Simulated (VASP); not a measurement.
Runs of VASP 6.6.1 on TiPt3. The structure is that of space group Pm-3m (No. 221), or close to it. The cells are those of the table. 

```tsv
potentials or basis	cell	k mesh	cutoff (eV)	gap on the mesh (eV)	pressure (GPa)
VASP PAW PBE potentials, release 64 (Ti_sv, Pt_sv_GW)	a = 3.987 Å, 4 atoms	10 × 10 × 10	570	none	-7.6
VASP PAW PBE potentials, release 64 (Ti_sv, Pt)	a = 4.007, b = 3.933, c = 3.933 Å, 4 atoms	14 × 14 × 14	500	none	(a)
VASP PAW PBE potentials, release 64 (Ti_sv, Pt)	a = 3.889, b = 3.969, c = 3.969 Å, 4 atoms	14 × 14 × 14	500	none	0.8
VASP PAW PBE potentials, release 64 (Ti_sv, Pt)	a = 4.007, b = 3.929, c = 3.929 Å, 4 atoms	14 × 14 × 14	500	none	-1.4
```

Alike in all rows: task single point; level PBE; no spin polarisation; smearing gaussian 0.1 eV.

Problem. Fill in the values left out.

Solution. (a) -2.0.

Caveats: spin-orbit coupling is left out, which moves the levels of the heavy elements; the cell stands under tension (at least some runs).

A k mesh can miss the band edges, and the runs leave out spin-orbit coupling on Pt.

A gap of «none» marks levels without a gap at the run's occupations.

The runs don't all hold the same shells in valence.

Time and hardware: 4 timed runs behind this (PBE single point; inputs of 4 atoms) took 2.2 to 10 min of wall time each, on one MPI rank of Intel Xeon Platinum 8259CL (Skylake/Cascade Lake) or virtual AMD Turin. Launch command: `mpirun -np 1 vasp_std > vasp.out`. The hosts were shared with other jobs, which can slow a run.
